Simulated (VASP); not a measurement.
# CoSi2 (Fm-3m) in VASP: single point with PBE

Aim: the single point of CoSi2 with PBE.

All numbers are computed with VASP 6.6.1; they aren't measurements. Logs are shortened: lines on timing, memory, paths and dates and some standing lists are left out, and cuts for length are marked.

## 1. The cell of the first run

Symmetry: Fm-3m, No. 225, cubic system. Conventional cell: a = 5.356 Å, b = 5.356 Å, c = 5.356 Å, α = 90.00°, β = 90.00°, γ = 90.00°. Within 3.1 Å of Co (site symmetry m-3m) lie 8 Si at 2.32 Å. Si (site symmetry -43m) has 4 Co at 2.32 Å and 6 Si at 2.68 Å within 3.1 Å.

## 2. Single point, PBE

Input file INCAR:

```
PREC     = Accurate       # precision mode
ENCUT    = 600            # plane-wave cutoff, eV
EDIFF    = 1E-6           # SCF threshold, eV
ISMEAR   = 0              # smearing method
SIGMA    = 0.1            # smearing width, eV
LREAL    = F              # projectors in reciprocal space
LASPH    = T              # aspherical terms in the spheres
NELM     = 120            # most SCF steps
ALGO     = Normal         # electronic algorithm
ISIF     = 2              # what is computed and relaxed
LWAVE    = F              # write WAVECAR
LCHARG   = F              # write CHGCAR
GGA      = PE             # functional
NBANDS   = 16             # bands
GGA_COMPAT= F
```

Input file KPOINTS:

```
Automatic mesh
0
Gamma
  14 14 14
```

Input file POSCAR:

```
CoSi2
1.0
    0.0000000000      2.6780000000      2.6780000000
    2.6780000000      0.0000000000      2.6780000000
    2.6780000000      2.6780000000      0.0000000000
Co Si
1 2
Direct
    0.0000000000      0.0000000000      0.0000000000
    0.2500000000      0.2500000000      0.2500000000
    0.7500000000      0.7500000000      0.7500000000
```

Potentials or basis: VASP PAW PBE potentials, release 64 (Co, Si).

Run with:

```
cat potpaw_PBE.64/Co/POTCAR potpaw_PBE.64/Si/POTCAR > POTCAR
mpirun -np 1 vasp_std > vasp.out
```

OUTCAR:

```text
PREC = Accurate
   ENCUT = 600
   EDIFF = 1E-6
   ISMEAR = 0
   LREAL = F
   LASPH = T
   NELM = 120
   ISIF = 2
   GGA = PE

 ion  position               nearest neighbor table
   1  0.000  0.000  0.000-   3 2.32   2 2.32   3 2.32   2 2.32   3 2.32   3 2.32   2 2.32   2 2.32

   2  0.250  0.250  0.250-   1 2.32   1 2.32   1 2.32   1 2.32   3 2.68   3 2.68   3 2.68   3 2.68
                             3 2.68   3 2.68
   3  0.750  0.750  0.750-   1 2.32   1 2.32   1 2.32   1 2.32   2 2.68   2 2.68   2 2.68   2 2.68
                             2 2.68   2 2.68

  LATTYP: Found a face centered cubic cell.
 ALAT       =     5.3560000000

  Lattice vectors:

 A1 = (   0.0000000000,   2.6780000000,   2.6780000000)
 A2 = (   2.6780000000,   0.0000000000,   2.6780000000)
 A3 = (   2.6780000000,   2.6780000000,   0.0000000000)

Analysis of symmetry for initial positions (statically):
=====================================================================
 Subroutine PRICEL returns:
 Original cell was already a primitive cell.

 Routine SETGRP: Setting up the symmetry group for a
 face centered cubic supercell.

 Subroutine GETGRP returns: Found 48 space group operations
 (whereof 48 operations were pure point group operations)
 out of a pool of 48 trial point group operations.

The static configuration has the point symmetry O_h .

Analysis of symmetry for dynamics (positions and initial velocities):
=====================================================================
 Subroutine PRICEL returns:
 Original cell was already a primitive cell.

 Routine SETGRP: Setting up the symmetry group for a
 face centered cubic supercell.

 Subroutine GETGRP returns: Found 48 space group operations
 (whereof 48 operations were pure point group operations)
 out of a pool of 48 trial point group operations.

The dynamic configuration has the point symmetry O_h .

 Subroutine INISYM returns: Found 48 space group operations
 (whereof 48 operations are pure point group operations),
 and found     1 'primitive' translations

----------------------------------------------------------------------------------------

                                     Primitive cell

  volume of cell :      38.4115

  direct lattice vectors                    reciprocal lattice vectors
     0.000000000  2.678000000  2.678000000    -0.186706497  0.186706497  0.186706497
     2.678000000  0.000000000  2.678000000     0.186706497 -0.186706497  0.186706497
     2.678000000  2.678000000  0.000000000     0.186706497  0.186706497 -0.186706497

  length of vectors
     3.787263920  3.787263920  3.787263920     0.323385140  0.323385140  0.323385140

  position of ions in fractional coordinates (direct lattice)
     0.000000000  0.000000000  0.000000000
     0.250000000  0.250000000  0.250000000
     0.750000000  0.750000000  0.750000000

  ion indices of the primitive-cell ions
   primitive index   ion index
                 1           1
                 2           2
                 3           3

----------------------------------------------------------------------------------------

 KPOINTS: Automatic mesh

Automatic generation of k-mesh.
 Grid dimensions read from file:
 generate k-points for:   14   14   14

 Generating k-lattice:

  Cartesian coordinates                     Fractional coordinates (reciprocal lattice)
    -0.013336178  0.013336178  0.013336178     0.071428571  0.000000000  0.000000000
     0.013336178 -0.013336178  0.013336178     0.000000000  0.071428571  0.000000000
     0.013336178  0.013336178 -0.013336178     0.000000000  0.000000000  0.071428571

  Length of vectors
     0.023098939  0.023098939  0.023098939

  Shift w.r.t. Gamma in fractional coordinates (k-lattice)
     0.000000000  0.000000000  0.000000000

 Subroutine IBZKPT returns following result:
 ===========================================

 Found    104 irreducible k-points:

 Following reciprocal coordinates:
            Coordinates               Weight
  0.000000  0.000000  0.000000      1.000000
  0.071429  0.000000  0.000000      8.000000
  0.142857  0.000000  0.000000      8.000000
  0.214286  0.000000  0.000000      8.000000
  0.285714  0.000000  0.000000      8.000000
  0.357143  0.000000  0.000000      8.000000
[... 16 lines left out ...]
  0.214286  0.142857  0.000000     24.000000
  0.285714  0.142857  0.000000     24.000000
 [... further k-points ...]
   k-points           NKPTS =    104   k-points in BZ     NKDIM =    104   number of bands    NBANDS=     16
   number of dos      NEDOS =    301   number of ions     NIONS =      3
   total plane-waves  NPLWV =  27000
   dimension x,y,z NGX =    30 NGY =   30 NGZ =   30
   dimension x,y,z NGXF=    60 NGYF=   60 NGZF=   60
   ions per type =               1   2
   NGX,Y,Z   is equivalent  to a cutoff of  13.17, 13.17, 13.17 a.u.
   NGXF,Y,Z  is equivalent  to a cutoff of  26.34, 26.34, 26.34 a.u.
 SYSTEM =  unknown system
   PREC   = accura    normal or accurate (medium, high low for compatibility)
   ISTART =      0    job   : 0-new  1-cont  2-samecut
   ICHARG =      2    charge: 1-file 2-atom 10-const
   ISPIN  =      1    spin polarized calculation?
   LNONCOLLINEAR =      F non collinear calculations
   LSORBIT =      F    spin-orbit coupling
   LASPH  =      T    aspherical Exc in radial PAW
   ENCUT  =  600.0 eV  44.10 Ry    6.64 a.u.   7.56  7.56  7.56*2*pi/ulx,y,z
   NELM   =    120;   NELMIN=  2; NELMDL= -5     # of ELM steps
   EDIFF  = 0.1E-05   stopping-criterion for ELM
   LREAL  =      F    real-space projection
   EDIFFG = 0.1E-04   stopping-criterion for IOM
   NSW    =      0    number of steps for IOM
   IBRION =     -1    ionic relax: 0-MD 1-quasi-New 2-CG
   NFREE  =      0    steps in history (QN), initial steepest desc. (CG)
   ISIF   =      2    stress and relaxation
   ISYM   =      2    0-nonsym 1-usesym 2-fastsym
   POTIM  = 0.5000    time-step for ionic-motion
   TEBEG  =    0.0;   TEEND  =   0.0 temperature during run
   PSTRESS=    0.0 pullay stress
   NELECT =      17.0000    total number of electrons
   NUPDOWN=      -1.0000    fix difference up-down
   EMIN   =  10.00;   EMAX   =-10.00  energy-range for DOS
   EFERMI =   0.00;   METHOD = LEGACY
   ISMEAR =     0;   SIGMA  =   0.10  broadening in eV -4-tet -1-fermi 0-gaus
   EFERMI_NEDOS =   21; number of points for ismear=-14 and -15
   IALGO  =     38    algorithm
   IMIX   =      4    mixing-type and parameters
     AMIX     =   0.40;   BMIX     =  1.00
     AMIX_MAG =   1.60;   BMIX_MAG =  1.00
  volume/ion in A,a.u.               =      12.80        86.40
  Fermi-wavevector in a.u.,A,eV,Ry     =   1.247586  2.357596 21.177078  1.556471
  Thomas-Fermi vector in A             =   2.381712
   LORBIT       =      0    0 simple, 1 ext, 2 COOP (PROOUT), +10 PAW based schemes
   GGA     = PE    functional components
   LHFCALC =     F    Hartree Fock is set to
   AEXX    =    0.0000 exact exchange contribution
   IVDW    =     0    specifies the selected vdW correction
   LEPSILON=     F    determine dielectric tensor
   LRPA    =     F    only Hartree local field effects (RPA)
 non-spin polarized calculation
 Gauss-broadening in eV      SIGMA  =   0.10
  energy-cutoff  :      600.00
  volume of cell :       38.41
 maximum number of plane-waves:      1307
   NGX = 15   NGY = 15   NGZ = 15

 number of electron      17.0000005 magnetization

 Free energy of the ion-electron system (eV)
  ---------------------------------------------------
  ext. energy  EPLUGINS =         0.00000000
  ---------------------------------------------------
  free energy    TOTEN  =       -19.29730633 eV

  energy without entropy =      -19.29214944  energy(sigma->0) =      -19.29472788

 E-fermi :  10.1047     XC(G=0): -11.7462

 val. band max:       10.1020058252   @ k =   0.4286   0.2143   0.0714
 cond. band min:      10.1218433076   @ k =   0.3571   0.0714   0.0000
 fundamental gap:      0.0198374824
 Fermi energy:        10.1046895753

 k-point     1 :       0.0000    0.0000    0.0000
  band No.  band energies     occupation
      1      -3.0317      2.00000
      2       6.0156      2.00000
      3       6.0156      2.00000
      4       6.0156      2.00000
      5       8.1861      2.00000
      6       8.1861      2.00000
[... 8 lines left out ...]
     15      15.7603      0.00000
     16      15.7603      0.00000

 k-point     2 :       0.0714    0.0000    0.0000
  band No.  band energies     occupation
      1      -2.9542      2.00000
      2       5.8206      2.00000
      3       6.0434      2.00000
      4       6.0434      2.00000
      5       8.1624      2.00000
      6       8.1624      2.00000
[... 8 lines left out ...]
     15      15.4937      0.00000
     16      15.6155      0.00000

 k-point     3 :       0.1429    0.0000    0.0000
  band No.  band energies     occupation
      1      -2.7227      2.00000
      2       5.2890      2.00000
      3       6.1219      2.00000
      4       6.1219      2.00000
      5       8.1052      2.00000
      6       8.1052      2.00000
[... 8 lines left out ...]
     15      15.4431      0.00000
     16      16.0347      0.00000

 k-point     4 :       0.2143    0.0000    0.0000
  band No.  band energies     occupation
      1      -2.3405      2.00000
      2       4.5185      2.00000
      3       6.2349      2.00000
      4       6.2349      2.00000
      5       8.0527      2.00000
      6       8.0527      2.00000
[... 8 lines left out ...]
     15      16.2502      0.00000
     16      17.0927      0.00000
[... 324 lines left out ...]
 k-point    22 :       0.1429    0.1429    0.0000
  band No.  band energies     occupation
      1      -2.6198      2.00000
      2       5.3754      2.00000
      3       6.0366      2.00000
      4       6.0366      2.00000
      5       7.7847      2.00000
      6       8.2886      2.00000
[... 8 lines left out ...]
     15      16.5565      0.00000
     16      16.5565      0.00000

 k-point    23 :       0.2143    0.1429    0.0000
  band No.  band energies     occupation
      1      -2.3393      2.00000
      2       4.9385      2.00000
      3       6.0741      2.00000
      4       6.1143      2.00000
      5       7.5607      2.00000
      6       8.3258      2.00000
[... 8 lines left out ...]
     15      17.4217      0.00000
     16      17.5337      0.00000

 k-point    24 :       0.2857    0.1429    0.0000
  band No.  band energies     occupation
      1      -1.9110      2.00000
      2       4.2416      2.00000
      3       6.1521      2.00000
      4       6.2275      2.00000
      5       7.3609      2.00000
      6       8.3631      2.00000
[... 8 lines left out ...]
     15      18.4241      0.00000
     16      18.6775      0.00000

 [... further k-points ...]
[... 5 lines left out ...]
  --------------------------------------------------------------------------------------
  -------------------------------------------------------------------------------------
  Total        0.0329776      0.0329776      0.0329776     -0.0000000      0.0000000     -0.0000000
  in kB        1.3755230      1.3755230      1.3755230     -0.0000000      0.0000000     -0.0000000
  external PRESSURE =       1.3755230 kB  Pullay stress =       0.0000000 kB

 VOLUME and BASIS-vectors are now :
 -----------------------------------------------------------------------------
  energy-cutoff  :      600.00
  volume of cell :       38.41
      direct lattice vectors                 reciprocal lattice vectors
     0.000000000  2.678000000  2.678000000    -0.186706497  0.186706497  0.186706497
     2.678000000  0.000000000  2.678000000     0.186706497 -0.186706497  0.186706497
     2.678000000  2.678000000  0.000000000     0.186706497  0.186706497 -0.186706497

 POSITION                                       TOTAL-FORCE (eV/Angst)
 -----------------------------------------------------------------------------------
      0.00000      0.00000      0.00000        -0.000000     -0.000000     -0.000000
      1.33900      1.33900      1.33900        -0.000000      0.000000      0.000000
      4.01700      4.01700      4.01700         0.000000     -0.000000     -0.000000
 -----------------------------------------------------------------------------------
    total drift:                                0.000000     -0.000000     -0.000000

  FREE ENERGIE OF THE ION-ELECTRON SYSTEM (eV)
  ---------------------------------------------------
  free  energy   TOTEN  =       -19.2973063269 eV

  energy  without entropy=      -19.2921494419  energy(sigma->0) =      -19.29472788
```

Run time: 62 s. Hardware: 1 thread of Intel Xeon 8481C, shared host; peak memory 0.22 GiB.

What came out:

```
Free energy            : -19.2973 eV
Pressure               : 0.1 GPa
Band gap on the k mesh : zero (an odd number of electrons rules out a gap without spin polarisation)
```

Levels at points of the mesh, in eV from the Fermi level:
| k point | band 6 | band 7 | band 8 | band 9 | band 10 | band 11 | band 12 | band 13 |
| --- | --- | --- | --- | --- | --- | --- | --- | --- |
| (0.00, 0.00, 0.00) | -1.92 | 0.74 | 3.40 | 3.40 | 3.40 | 3.44 | 3.44 | 3.44 |
| (0.50, 0.00, 0.00) | -1.64 | -1.64 | -0.49 | -0.49 | 2.68 | 3.40 | 3.40 | 4.34 |
| (0.50, 0.50, 0.00) | -1.97 | -1.97 | -1.92 | -1.34 | 1.56 | 2.91 | 8.54 | 9.57 |

Caveat: an odd number of electrons without spin polarisation forces a metal; a magnetic or distorted state may lie lower. Spin polarisation is off, so any magnetic state and its effect on volume and gap are missing.
